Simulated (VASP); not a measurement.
Wanted: the native input for a VASP 6.6.1 run.

| Item | Value |
| --- | --- |
| Task | single point |
| Functional | PBE |
| Dispersion | D3(BJ) |
| Potentials or basis | VASP PAW PBE potentials, release 64 (Zn, Se) |
| Cutoff | 400 eV |
| k mesh | 9 × 9 × 1 |
| Occupations | gaussian, width 0.05 eV |
| Spin | no spin polarisation |
| Dipole correction | yes |
| Further INCAR settings | ALGO = Normal; EDIFF = 1e-06; NBANDS = 26; NELMDL = -8 |

The structure of ZnSe lies in POSCAR:

```
ZnSe
1.0
    4.0653987219      0.0000000000      0.0000000000
   -2.0326993610      3.5207385697      0.0000000000
    0.0000000000      0.0000000000     18.0124953652
Zn Se
2 2
Direct
    0.3333333333      0.6666666667      0.2640526804
    0.0000000000      1.0000000000      0.5086744052
    0.6666666667      0.3333333333      0.2498265737
    0.3333333333      0.6666666667      0.4944482984
```

One way to write it, as run:

INCAR

```
SYSTEM = ZnSe
ALGO     = Normal         ! electronic algorithm
DIPOL    = 0.5 0.5 0.379
EDIFF    = 1E-6           ! SCF threshold, eV
ENCUT    = 400            ! plane-wave cutoff, eV
GGA      = PE             ! functional
GGA_COMPAT= .FALSE.      
IDIPOL   = 3            
ISIF     = 2              ! what is computed and relaxed
ISMEAR   = 0              ! smearing method
IVDW     = 12             ! dispersion correction
LASPH    = .TRUE.         ! aspherical terms in the spheres
LCHARG   = .FALSE.        ! write CHGCAR
LDIPOL   = .TRUE.       
LREAL    = .FALSE.        ! projectors in reciprocal space
LWAVE    = .FALSE.        ! write WAVECAR
NBANDS   = 26             ! bands
NELM     = 120            ! most SCF steps
NELMDL   = -8           
PREC     = Accurate       ! precision mode
SIGMA    = 0.05           ! smearing width, eV
```

KPOINTS

```
k-points
0
G
  9 9 1
  0 0 0
```

Potentials or basis: VASP PAW PBE potentials, release 64 (Zn, Se).

The run is started by

```sh
$ cat potpaw_PBE.64/Zn/POTCAR potpaw_PBE.64/Se/POTCAR > POTCAR
$ mpirun -np 1 vasp_std > vasp.out
```

Results of the run:

```
Largest force              : 0.111 eV/Å
Band gap on the k mesh     : 1.21 eV, direct
Dispersion energy per atom : -0.174 eV
```

Run time: 59 s on 1 thread of Intel(R) Xeon(R) 6975P-C (Granite Rapids) (shared host), peak memory 0.32 GiB.
